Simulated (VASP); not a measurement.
# Mg (Im-3m) in VASP: single point with r2SCAN

Aim: the single point of Mg with r2SCAN.

Everything below comes from runs of VASP 6.6.1. Logs are shortened: lines on timing, memory, paths and dates and some standing lists are left out, and cuts for length are marked.

## Step 1: The cell of the first run

It takes space group Im-3m (No. 229, cubic). The conventional cell has a = 3.558 Å, b = 3.558 Å, c = 3.558 Å, α = 90.00°, β = 90.00°, γ = 90.00°. Within 4.1 Å of Mg (site symmetry m-3m) lie 14 Mg at 3.08 to 3.56 Å.

This isn't the form of Mg at room conditions, which is hcp.

## Step 2: Single point, r2SCAN

POSCAR reads:

```
Mg
1.0
   -1.7789541336      1.7789541336      1.7789541336
    1.7789541336     -1.7789541336      1.7789541336
    1.7789541336      1.7789541336     -1.7789541336
Mg
1
Direct
    0.0000000000      0.0000000000      0.0000000000
```

INCAR.step1 reads:

```
SYSTEM = Mg
  ALGO = Normal
  EDIFF = 1E-5
  ENCUT = 660
  GGA = PE
  GGA_COMPAT = .FALSE.
  ISMEAR = -1
  LASPH = .TRUE.
  LCHARG = .FALSE.
  LREAL = .FALSE.
  LWAVE = .TRUE.
  NBANDS = 7
  NELM = 120
  PREC = Accurate
  SIGMA = 0.08
```

INCAR.step2 reads:

```
SYSTEM = Mg
  ALGO = Normal
  EDIFF = 1E-6
  ENCUT = 660
  GGA_COMPAT = .FALSE.
  ISIF = 2
  ISMEAR = -1
  ISTART = 1
  LASPH = .TRUE.
  LCHARG = .FALSE.
  LMIXTAU = .TRUE.
  LREAL = .FALSE.
  LWAVE = .FALSE.
  METAGGA = R2SCAN
  NBANDS = 7
  NELM = 120
  PREC = Accurate
  SIGMA = 0.08
```

KPOINTS reads:

```
k-points
0
G
  18 18 18
  0 0 0
```

Potentials or basis: VASP PAW PBE potentials, release 64 (Mg).

Run with:

```sh
> cat potpaw_PBE.64/Mg/POTCAR > POTCAR
> cp INCAR.step1 INCAR
> mpirun -np 1 vasp_std > vasp.out
> cp INCAR.step2 INCAR
> mpirun -np 1 vasp_std > vasp.out
```

OUTCAR:

```text
SYSTEM = Mg
   EDIFF = 1E-6
   ENCUT = 660
   ISIF = 2
   ISMEAR = -1
   ISTART = 1
   LASPH = .TRUE.
   LREAL = .FALSE.
   METAGGA = R2SCAN
   NELM = 120
   PREC = Accurate

 ion  position               nearest neighbor table
   1  0.000  0.000  0.000-

  LATTYP: Found a body centered cubic cell.
 ALAT       =     3.5579082672

  Lattice vectors:

 A1 = (  -1.7789541336,   1.7789541336,   1.7789541336)
 A2 = (   1.7789541336,  -1.7789541336,   1.7789541336)
 A3 = (   1.7789541336,   1.7789541336,  -1.7789541336)

Analysis of symmetry for initial positions (statically):
=====================================================================
 Subroutine PRICEL returns:
 Original cell was already a primitive cell.

 Routine SETGRP: Setting up the symmetry group for a
 body centered cubic supercell.

 Subroutine GETGRP returns: Found 48 space group operations
 (whereof 48 operations were pure point group operations)
 out of a pool of 48 trial point group operations.

The static configuration has the point symmetry O_h .

Analysis of symmetry for dynamics (positions and initial velocities):
=====================================================================
 Subroutine PRICEL returns:
 Original cell was already a primitive cell.

 Routine SETGRP: Setting up the symmetry group for a
 body centered cubic supercell.

 Subroutine GETGRP returns: Found 48 space group operations
 (whereof 48 operations were pure point group operations)
 out of a pool of 48 trial point group operations.

The dynamic configuration has the point symmetry O_h .

 Subroutine INISYM returns: Found 48 space group operations
 (whereof 48 operations are pure point group operations),
 and found     1 'primitive' translations

----------------------------------------------------------------------------------------

                                     Primitive cell

  volume of cell :      22.5193

  direct lattice vectors                    reciprocal lattice vectors
    -1.778954134  1.778954134  1.778954134     0.000000000  0.281064020  0.281064020
     1.778954134 -1.778954134  1.778954134     0.281064020  0.000000000  0.281064020
     1.778954134  1.778954134 -1.778954134     0.281064020  0.281064020  0.000000000

  length of vectors
     3.081238944  3.081238944  3.081238944     0.397484549  0.397484549  0.397484549

  position of ions in fractional coordinates (direct lattice)
     0.000000000  0.000000000  0.000000000

  ion indices of the primitive-cell ions
   primitive index   ion index
                 1           1

----------------------------------------------------------------------------------------

 KPOINTS: k-points

Automatic generation of k-mesh.
 Grid dimensions read from file:
 generate k-points for:   18   18   18

 Generating k-lattice:

  Cartesian coordinates                     Fractional coordinates (reciprocal lattice)
     0.000000000  0.015614668  0.015614668     0.055555556  0.000000000  0.000000000
     0.015614668  0.000000000  0.015614668     0.000000000  0.055555556  0.000000000
     0.015614668  0.015614668  0.000000000     0.000000000  0.000000000  0.055555556

  Length of vectors
     0.022082475  0.022082475  0.022082475

  Shift w.r.t. Gamma in fractional coordinates (k-lattice)
     0.000000000  0.000000000  0.000000000

 Subroutine IBZKPT returns following result:
 ===========================================

 Found    195 irreducible k-points:

 Following reciprocal coordinates:
            Coordinates               Weight
  0.000000  0.000000  0.000000      1.000000
  0.055556  0.000000  0.000000     12.000000
  0.111111  0.000000  0.000000     12.000000
  0.166667  0.000000  0.000000     12.000000
  0.222222  0.000000  0.000000     12.000000
  0.277778  0.000000  0.000000     12.000000
[... 16 lines left out ...]
  0.333333  0.111111  0.000000     48.000000
  0.388889  0.111111  0.000000     48.000000
 [... further k-points ...]
   k-points           NKPTS =    195   k-points in BZ     NKDIM =    195   number of bands    NBANDS=      7
   number of dos      NEDOS =    301   number of ions     NIONS =      1
   total plane-waves  NPLWV =  21952
   dimension x,y,z NGX =    28 NGY =   28 NGZ =   28
   dimension x,y,z NGXF=    56 NGYF=   56 NGZF=   56
   ions per type =               1
   NGX,Y,Z   is equivalent  to a cutoff of  15.11, 15.11, 15.11 a.u.
   NGXF,Y,Z  is equivalent  to a cutoff of  30.21, 30.21, 30.21 a.u.
 SYSTEM =  Mg
   PREC   = accura    normal or accurate (medium, high low for compatibility)
   ISTART =      1    job   : 0-new  1-cont  2-samecut
   ICHARG =      0    charge: 1-file 2-atom 10-const
   ISPIN  =      1    spin polarized calculation?
   LNONCOLLINEAR =      F non collinear calculations
   LSORBIT =      F    spin-orbit coupling
   LASPH  =      T    aspherical Exc in radial PAW
   ENCUT  =  660.0 eV  48.51 Ry    6.96 a.u.   6.45  6.45  6.45*2*pi/ulx,y,z
   NELM   =    120;   NELMIN=  2; NELMDL=  0     # of ELM steps
   EDIFF  = 0.1E-05   stopping-criterion for ELM
   LREAL  =      F    real-space projection
   EDIFFG = 0.1E-04   stopping-criterion for IOM
   NSW    =      0    number of steps for IOM
   IBRION =     -1    ionic relax: 0-MD 1-quasi-New 2-CG
   NFREE  =      0    steps in history (QN), initial steepest desc. (CG)
   ISIF   =      2    stress and relaxation
   ISYM   =      2    0-nonsym 1-usesym 2-fastsym
   POTIM  = 0.5000    time-step for ionic-motion
   TEBEG  =    0.0;   TEEND  =   0.0 temperature during run
   PSTRESS=    0.0 pullay stress
   NELECT =       2.0000    total number of electrons
   NUPDOWN=      -1.0000    fix difference up-down
   EMIN   =  10.00;   EMAX   =-10.00  energy-range for DOS
   EFERMI =   0.00;   METHOD = LEGACY
   ISMEAR =    -1;   SIGMA  =   0.08  broadening in eV -4-tet -1-fermi 0-gaus
   EFERMI_NEDOS =   21; number of points for ismear=-14 and -15
   IALGO  =     38    algorithm
   IMIX   =      4    mixing-type and parameters
     AMIX     =   0.40;   BMIX     =  1.00
     AMIX_MAG =   1.60;   BMIX_MAG =  1.00
  volume/ion in A,a.u.               =      22.52       151.97
  Fermi-wavevector in a.u.,A,eV,Ry     =   0.730410  1.380275  7.258693  0.533499
  Thomas-Fermi vector in A             =   1.822373
   LORBIT       =      0    0 simple, 1 ext, 2 COOP (PROOUT), +10 PAW based schemes
   METAGGA = R2SCAN    functional components
   LHFCALC =     F    Hartree Fock is set to
   AEXX    =    0.0000 exact exchange contribution
   IVDW    =     0    specifies the selected vdW correction
   LEPSILON=     F    determine dielectric tensor
   LRPA    =     F    only Hartree local field effects (RPA)
 non-spin polarized calculation
  energy-cutoff  :      660.00
  volume of cell :       22.52
 maximum number of plane-waves:       899
 NGX is ok and might be reduce to    28

 number of electron       2.0000000 magnetization

 Free energy of the ion-electron system (eV)
  ---------------------------------------------------
  ext. energy  EPLUGINS =         0.00000000
  ---------------------------------------------------
  free energy    TOTEN  =        -4.12474978 eV

  energy without entropy =       -4.11663517  energy(sigma->0) =       -4.12069247

 E-fermi :   2.7874     XC(G=0):  -9.1015

 val. band max:        2.7856915201   @ k =  -0.4444   0.5000   0.1111
 cond. band min:       2.7892776186   @ k =  -0.3889  -0.3889   0.1111
 fundamental gap:      0.0035860985
 Fermi energy:         2.7873755905

 k-point     1 :       0.0000    0.0000    0.0000
  band No.  band energies     occupation
      1      -4.7208      2.00000
      2      16.8030      0.00000
      3      16.8030      0.00000
      4      16.8030      0.00000
      5      18.9803      0.00000
      6      18.9803      0.00000
      7      19.4308      0.00000

 k-point     2 :       0.0556    0.0000    0.0000
  band No.  band energies     occupation
      1      -4.6424      2.00000
      2      15.8603      0.00000
      3      16.3733      0.00000
      4      16.4486      0.00000
      5      18.1510      0.00000
      6      18.2189      0.00000
      7      19.5433      0.00000

 k-point     3 :       0.1111    0.0000    0.0000
  band No.  band energies     occupation
      1      -4.4078      2.00000
      2      13.9024      0.00000
      3      15.5234      0.00000
      4      15.7623      0.00000
      5      17.1552      0.00000
      6      17.7618      0.00000
      7      19.7194      0.00000

 k-point     4 :       0.1667    0.0000    0.0000
  band No.  band energies     occupation
      1      -4.0179      2.00000
      2      11.8266      0.00000
      3      14.6464      0.00000
      4      15.0650      0.00000
      5      16.2705      0.00000
      6      17.3184      0.00000
      7      20.0662      0.00000

 k-point     5 :       0.2222    0.0000    0.0000
  band No.  band energies     occupation
      1      -3.4748      2.00000
      2       9.8156      0.00000
      3      13.8590      0.00000
      4      14.4454      0.00000
      5      15.5179      0.00000
      6      16.8378      0.00000
      7      20.5943      0.00000
[... 161 lines left out ...]
 k-point    22 :       0.2778    0.1111    0.0000
  band No.  band energies     occupation
      1      -1.7128      2.00000
      2       6.3125      0.00000
      3      10.2128      0.00000
      4      13.0196      0.00000
      5      15.6865      0.00000
      6      18.1253      0.00000
      7      20.1110      0.00000

 k-point    23 :       0.3333    0.1111    0.0000
  band No.  band energies     occupation
      1      -0.7347      2.00000
      2       4.6684      0.00000
      3       9.8495      0.00000
      4      12.6950      0.00000
      5      15.3601      0.00000
      6      17.9676      0.00000
      7      20.7754      0.00000

 k-point    24 :       0.3889    0.1111    0.0000
  band No.  band energies     occupation
      1       0.3637      2.00000
      2       3.1689      0.01684
      3       9.6317      0.00000
      4      12.4987      0.00000
      5      15.1601      0.00000
      6      17.8366      0.00000
      7      21.5706      0.00000

 [... further k-points ...]

------------------------ aborting loop because EDIFF is reached ----------------------------------------

  FORCE on cell =-STRESS in cart. coord.  units (eV):
  Direction    XX          YY          ZZ          XY          YZ          ZX
  --------------------------------------------------------------------------------------
  -------------------------------------------------------------------------------------
  Total       -0.0356432     -0.0356432     -0.0356432     -0.0000000      0.0000000     -0.0000000
  in kB       -2.5359067     -2.5359067     -2.5359067     -0.0000000      0.0000000     -0.0000000
  external PRESSURE =      -2.5359067 kB  Pullay stress =       0.0000000 kB

 VOLUME and BASIS-vectors are now :
 -----------------------------------------------------------------------------
  energy-cutoff  :      660.00
  volume of cell :       22.52
      direct lattice vectors                 reciprocal lattice vectors
    -1.778954134  1.778954134  1.778954134     0.000000000  0.281064020  0.281064020
     1.778954134 -1.778954134  1.778954134     0.281064020  0.000000000  0.281064020
     1.778954134  1.778954134 -1.778954134     0.281064020  0.281064020  0.000000000

 POSITION                                       TOTAL-FORCE (eV/Angst)
 -----------------------------------------------------------------------------------
      0.00000      0.00000      0.00000         0.000000     -0.000000      0.000000
 -----------------------------------------------------------------------------------
    total drift:                               -0.000000     -0.000000     -0.000000

  FREE ENERGIE OF THE ION-ELECTRON SYSTEM (eV)
  ---------------------------------------------------
  free  energy   TOTEN  =        -4.1247497826 eV

  energy  without entropy=       -4.1166351664  energy(sigma->0) =       -4.12069247
```

Run time: 3.1 min. Hardware: 1 thread of Intel Xeon 8481C, shared host; peak memory 0.19 GiB.

What came out:

| Item | Value |
| --- | --- |
| Free energy | -4.1247 eV |
| Pressure | -0.3 GPa |
| Band gap on the k mesh | zero (bands 1 and 2 overlap by 5.02 eV) |

Caveat: the PAW data sets were made with another functional, which shifts forces and pressure a little.
